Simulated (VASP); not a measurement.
Set up this calculation in VASP 6.6.1, as the native input.

```yaml
Task: single point
Functional: LDA
Potentials_or_basis: VASP PAW LDA potentials, release 64 (Mg, Zn, O)
Cutoff: 600 eV
k_mesh: 7 × 7 × 3
Occupations: gaussian, width 0.01 eV
Spin: no spin polarisation
Dipole_correction: no
Further_INCAR_settings: ALGO = Normal; EDIFF = 1e-06; NBANDS = 26
```

The structure of Mg2ZnO3 lies in POSCAR:

```
Mg2ZnO3
1.0
    3.0329985900      0.0000000000      0.0000000000
   -1.5164993000      2.6266538300      0.0000000000
    0.0000000000      0.0000000000      7.4033160000
Mg Zn O
2 1 3
Direct
    0.3333333291      0.6666666692      0.6657999996
    0.6666666709      0.3333333308      0.3342000004
    0.0000000000      0.0000000000      0.0000000000
    0.3333333291      0.6666666692      0.1726189994
    0.6666666709      0.3333333308      0.8273810006
    0.0000000000      0.0000000000      0.5000000000
```

One way to write it, as run:

INCAR

```
PREC = Accurate
ENCUT = 600
EDIFF = 1E-6
ISMEAR = 0
SIGMA = 0.01
LREAL = False
LASPH = True
NELM = 120
ALGO = Normal
ISIF = 2
LWAVE = False
LCHARG = False
GGA = CA
NBANDS = 26
GGA_COMPAT = False
```

KPOINTS

```
Automatic mesh
0
Gamma
  7 7 3
```

Potentials or basis: VASP PAW LDA potentials, release 64 (Mg, Zn, O).

The run is started by

```sh
$ cat potpaw_LDA.64/Mg/POTCAR potpaw_LDA.64/Zn/POTCAR potpaw_LDA.64/O/POTCAR > POTCAR
$ mpirun -np 1 vasp_std > vasp.out
```

It gave:

```
Pressure               : -13.1 GPa
Largest force          : 0.141 eV/Å
Band gap on the k mesh : 2.85 eV (least direct gap 2.92 eV)
```

Caveat: the cell stands under tension.

Wall time 37 s on 1 thread of Intel Xeon 8481C, with other jobs on the host, peak memory 0.18 GiB.
